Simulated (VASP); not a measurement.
# GaSb (rocksalt type) (Fm-3m) in VASP: further runs

The runs below take GaSb (rocksalt type) through single point, relaxation of cell and atoms, with PBE.

All numbers are computed with VASP 6.6.1; they aren't measurements. Logs are shortened: lines on timing, memory, paths and dates and some standing lists are left out, and cuts for length are marked.

**1. The cell of the first run**

It takes space group Fm-3m (No. 225, cubic). Conventional cell: a = 5.797 Å, b = 5.797 Å, c = 5.797 Å, α = 90.00°, β = 90.00°, γ = 90.00°. Ga (site symmetry m-3m) has 6 Sb at 2.90 Å within 3.8 Å. Within 3.8 Å of Sb (site symmetry m-3m) lie 6 Ga at 2.90 Å.

**2. Single point, PBE**

INCAR reads:

```
PREC = Accurate
ENCUT = 520
EDIFF = 1E-7
ISMEAR = -1
SIGMA = 0.05
LREAL = F
LASPH = T
NELM = 80
ALGO = Normal
ISIF = 2
LWAVE = F
LCHARG = F
GGA = PE
NBANDS = 16
```

KPOINTS reads:

```
Automatic mesh
0
Gamma
  13 13 13
```

POSCAR reads:

```
GaSb
1.0
    0.0000000000      2.8985949245      2.8985949245
    2.8985949245      0.0000000000      2.8985949245
    2.8985949245      2.8985949245      0.0000000000
Ga Sb
1 1
Direct
    0.0000000000      0.0000000000      0.0000000000
    0.5000000000      0.5000000000      0.5000000000
```

Potentials or basis: VASP PAW PBE potentials, release 64 (Ga_d, Sb).

Run with:

```bash
> cat potpaw_PBE.64/Ga_d/POTCAR potpaw_PBE.64/Sb/POTCAR > POTCAR
> mpirun -np 1 vasp_std > vasp.out
```

OUTCAR:

```text
PREC = Accurate
   ENCUT = 520
   EDIFF = 1E-7
   ISMEAR = -1
   LREAL = F
   LASPH = T
   NELM = 80
   ISIF = 2
   GGA = PE

 ion  position               nearest neighbor table
   1  0.000  0.000  0.000-   2 2.90   2 2.90   2 2.90   2 2.90   2 2.90   2 2.90
   2  0.500  0.500  0.500-   1 2.90   1 2.90   1 2.90   1 2.90   1 2.90   1 2.90

  LATTYP: Found a face centered cubic cell.
 ALAT       =     5.7971898490

  Lattice vectors:

 A1 = (   0.0000000000,   2.8985949245,   2.8985949245)
 A2 = (   2.8985949245,   0.0000000000,   2.8985949245)
 A3 = (   2.8985949245,   2.8985949245,   0.0000000000)

Analysis of symmetry for initial positions (statically):
=====================================================================
 Subroutine PRICEL returns:
 Original cell was already a primitive cell.

 Routine SETGRP: Setting up the symmetry group for a
 face centered cubic supercell.

 Subroutine GETGRP returns: Found 48 space group operations
 (whereof 48 operations were pure point group operations)
 out of a pool of 48 trial point group operations.

The static configuration has the point symmetry O_h .

Analysis of symmetry for dynamics (positions and initial velocities):
=====================================================================
 Subroutine PRICEL returns:
 Original cell was already a primitive cell.

 Routine SETGRP: Setting up the symmetry group for a
 face centered cubic supercell.

 Subroutine GETGRP returns: Found 48 space group operations
 (whereof 48 operations were pure point group operations)
 out of a pool of 48 trial point group operations.

The dynamic configuration has the point symmetry O_h .

 Subroutine INISYM returns: Found 48 space group operations
 (whereof 48 operations are pure point group operations),
 and found     1 'primitive' translations

----------------------------------------------------------------------------------------

                                     Primitive cell

  volume of cell :      48.7071

  direct lattice vectors                    reciprocal lattice vectors
     0.000000000  2.898594924  2.898594924    -0.172497370  0.172497370  0.172497370
     2.898594924  0.000000000  2.898594924     0.172497370 -0.172497370  0.172497370
     2.898594924  2.898594924  0.000000000     0.172497370  0.172497370 -0.172497370
[... 79 lines left out ...]
   LNONCOLLINEAR =      F non collinear calculations
   LSORBIT =      F    spin-orbit coupling
   LASPH  =      T    aspherical Exc in radial PAW
   ENCUT  =  520.0 eV  38.22 Ry    6.18 a.u.   7.62  7.62  7.62*2*pi/ulx,y,z
   NELM   =     80;   NELMIN=  2; NELMDL= -5     # of ELM steps
   EDIFF  = 0.1E-06   stopping-criterion for ELM
   LREAL  =      F    real-space projection
   EDIFFG = 0.1E-05   stopping-criterion for IOM
   NSW    =      0    number of steps for IOM
   IBRION =     -1    ionic relax: 0-MD 1-quasi-New 2-CG
   NFREE  =      0    steps in history (QN), initial steepest desc. (CG)
   ISIF   =      2    stress and relaxation
   ISYM   =      2    0-nonsym 1-usesym 2-fastsym
   POTIM  = 0.5000    time-step for ionic-motion
   TEBEG  =    0.0;   TEEND  =   0.0 temperature during run
   PSTRESS=    0.0 pullay stress
   NELECT =      18.0000    total number of electrons
   NUPDOWN=      -1.0000    fix difference up-down
   EMIN   =  10.00;   EMAX   =-10.00  energy-range for DOS
   EFERMI =   0.00;   METHOD = LEGACY
   ISMEAR =    -1;   SIGMA  =   0.05  broadening in eV -4-tet -1-fermi 0-gaus
   EFERMI_NEDOS =   21; number of points for ismear=-14 and -15
   IALGO  =     38    algorithm
   IMIX   =      4    mixing-type and parameters
     AMIX     =   0.40;   BMIX     =  1.00
     AMIX_MAG =   1.60;   BMIX_MAG =  1.00
  volume/ion in A,a.u.               =      24.35       164.35
  Fermi-wavevector in a.u.,A,eV,Ry     =   1.174811  2.220072 18.778513  1.380182
  Thomas-Fermi vector in A             =   2.311202
   LORBIT       =      0    0 simple, 1 ext, 2 COOP (PROOUT), +10 PAW based schemes
   GGA     = PE    functional components
   LHFCALC =     F    Hartree Fock is set to
   AEXX    =    0.0000 exact exchange contribution
   IVDW    =     0    specifies the selected vdW correction
   LEPSILON=     F    determine dielectric tensor
   LRPA    =     F    only Hartree local field effects (RPA)
 non-spin polarized calculation
  energy-cutoff  :      520.00
  volume of cell :       48.71
 maximum number of plane-waves:      1363
   NGX = 15   NGY = 15   NGZ = 15

 number of electron      18.0000007 magnetization

 Free energy of the ion-electron system (eV)
  ---------------------------------------------------
  ext. energy  EPLUGINS =         0.00000000
  ---------------------------------------------------
  free energy    TOTEN  =        -6.96891469 eV

  energy without entropy =       -6.96139705  energy(sigma->0) =       -6.96515587

 E-fermi :   6.3117     XC(G=0): -10.1558

 val. band max:        6.2504105382   @ k =  -0.4615   0.2308   0.0000
 cond. band min:       6.3454144296   @ k =   0.2308   0.0769   0.0000
 fundamental gap:      0.0950038913
 Fermi energy:         6.3117036806

 k-point     1 :       0.0000    0.0000    0.0000
  band No.  band energies     occupation
      1      -8.5082      2.00000
      2      -8.5082      2.00000
      3      -8.4878      2.00000
      4      -8.4878      2.00000
      5      -8.4878      2.00000
      6      -5.4533      2.00000
[... 433 lines left out ...]
      3      -8.4888      2.00000
      4      -8.4769      2.00000
      5      -8.4724      2.00000
      6      -3.3127      2.00000
[... 8 lines left out ...]
     15      18.0326      0.00000
     16      18.0920      0.00000

 [... further k-points ...]

------------------------ aborting loop because EDIFF is reached ----------------------------------------

  FORCE on cell =-STRESS in cart. coord.  units (eV):
  Direction    XX          YY          ZZ          XY          YZ          ZX
  --------------------------------------------------------------------------------------
  -------------------------------------------------------------------------------------
  Total        0.0072674      0.0072674      0.0072674      0.0000000      0.0000000      0.0000000
  in kB        0.2390550      0.2390550      0.2390550      0.0000000      0.0000000      0.0000000
  external PRESSURE =       0.2390550 kB  Pullay stress =       0.0000000 kB

 VOLUME and BASIS-vectors are now :
 -----------------------------------------------------------------------------
  energy-cutoff  :      520.00
  volume of cell :       48.71
      direct lattice vectors                 reciprocal lattice vectors
     0.000000000  2.898594924  2.898594924    -0.172497370  0.172497370  0.172497370
     2.898594924  0.000000000  2.898594924     0.172497370 -0.172497370  0.172497370
     2.898594924  2.898594924  0.000000000     0.172497370  0.172497370 -0.172497370

 POSITION                                       TOTAL-FORCE (eV/Angst)
 -----------------------------------------------------------------------------------
      0.00000      0.00000      0.00000         0.000000      0.000000      0.000000
      2.89859      2.89859      2.89859         0.000000      0.000000      0.000000
 -----------------------------------------------------------------------------------
    total drift:                               -0.000000      0.000000      0.000000

  FREE ENERGIE OF THE ION-ELECTRON SYSTEM (eV)
  ---------------------------------------------------
  free  energy   TOTEN  =        -6.9689146875 eV

  energy  without entropy=       -6.9613970504  energy(sigma->0) =       -6.96515587
```

stdout:

```text
POSCAR found type information on POSCAR GaSb
 POSCAR found :  2 types and       2 ions
 scaLAPACK will be used
 LDA part: xc-table for (Slater+PW92), standard interpolation
 POSCAR, INCAR and KPOINTS ok, starting setup
 FFT: planning ... GRIDC
 FFT: planning ... GRID_SOFT
 FFT: planning ... GRID
 WAVECAR not read
 entering main loop
```

Run time: 22 s. Hardware: 1 thread of Intel Xeon 6975P-C (Granite Rapids), shared host; peak memory 0.21 GiB.

What came out:

* Free energy: -6.9689 eV
* Pressure: 0.0 GPa
* Band gap on the k mesh: zero (bands 9 and 10 overlap by 3.15 eV)

Caveat: spin-orbit coupling is left out, which moves the levels of the heavy elements.

**3. Relaxation of cell and atoms, PBE**

This run uses another cell than the first one, of 20.16 Å³/atom.

INCAR reads:

```
PREC     = Accurate       # precision mode
ENCUT    = 600            # plane-wave cutoff, eV
EDIFF    = 1E-7           # SCF threshold, eV
ISMEAR   = -1             # smearing method
SIGMA    = 0.05           # smearing width, eV
LREAL    = F              # projectors in reciprocal space
LASPH    = T              # aspherical terms in the spheres
NELM     = 100            # most SCF steps
ALGO     = Normal         # electronic algorithm
ISIF     = 3              # what is computed and relaxed
LWAVE    = F              # write WAVECAR
LCHARG   = F              # write CHGCAR
GGA      = PE             # functional
IBRION   = 2              # ionic algorithm
NSW      = 60             # ionic steps
EDIFFG   = -0.005         # ionic threshold
```

KPOINTS is that of step 2.

POSCAR reads:

```
GaSb
1.0
    0.0000000000      2.7216090333      2.7216090333
    2.7216090333      0.0000000000      2.7216090333
    2.7216090333      2.7216090333      0.0000000000
Ga Sb
1 1
Direct
    0.0000000000      0.0000000000      0.0000000000
    0.5000000000      0.5000000000      0.5000000000
```

Potentials or basis: VASP PAW PBE potentials, release 64 (Ga_d, Sb).

Run with:

```bash
> cat potpaw_PBE.64/Ga_d/POTCAR potpaw_PBE.64/Sb/POTCAR > POTCAR
> mpirun -np 1 vasp_std > vasp.out
```

It took 64 s on 1 thread of Intel Xeon 6975P-C (Granite Rapids), shared host; peak memory 0.23 GiB.

Results (log left out):

```yaml
Free_energy: -6.9680 eV
Relaxed_volume: 24.37 Å³/atom
Relaxed_cell: a = 4.100 Å, b = 4.100 Å, c = 4.100 Å, α = 60.00°, β = 60.00°, γ = 60.00°
Space_group_after_relaxing_to_0.1_Å: Fm-3m (No. 225)
Energy_gained_by_relaxing: 181.6 meV/atom
Ionic_steps: 5
Pressure_after_relaxing: 0.0 GPa
Band_gap_on_the_k_mesh: zero (bands 9 and 10 overlap by 3.15 eV)
```

Step by step:
```tsv
step	energy change (eV)	largest force (eV/Å)	pressure (GPa)	volume (Å³)
1	0.0000	0.0000	16.65	40.32
2	-0.2879	0.0000	-4.30	53.82
3	-0.3631	0.0000	0.09	48.66
4	-0.3631	0.0000	-0.10	48.83
5	-0.3631	0.0000	-0.01	48.74
```

Final structure:
```
CELL_PARAMETERS angstrom
0.00000 2.89918 2.89918
2.89918 0.00000 2.89918
2.89918 2.89918 0.00000
ATOMIC_POSITIONS crystal
Ga 0.00000 0.00000 0.00000
Sb 0.50000 0.50000 0.50000
```

Levels at points of the mesh, in eV from the Fermi level:
| k point | band 6 | band 7 | band 8 | band 9 | band 10 | band 11 | band 12 | band 13 |
| --- | --- | --- | --- | --- | --- | --- | --- | --- |
| (0.00, 0.00, 0.00) | -11.76 | -0.27 | 0.14 | 0.14 | 0.14 | 6.15 | 6.15 | 6.15 |

Caveat: the volume moved by over 15 % at a fixed basis, so the end points are rough; spin-orbit coupling is left out, which moves the levels of the heavy elements.

The gap in the log of VASP goes by the Fermi energy; the results here count the filled bands.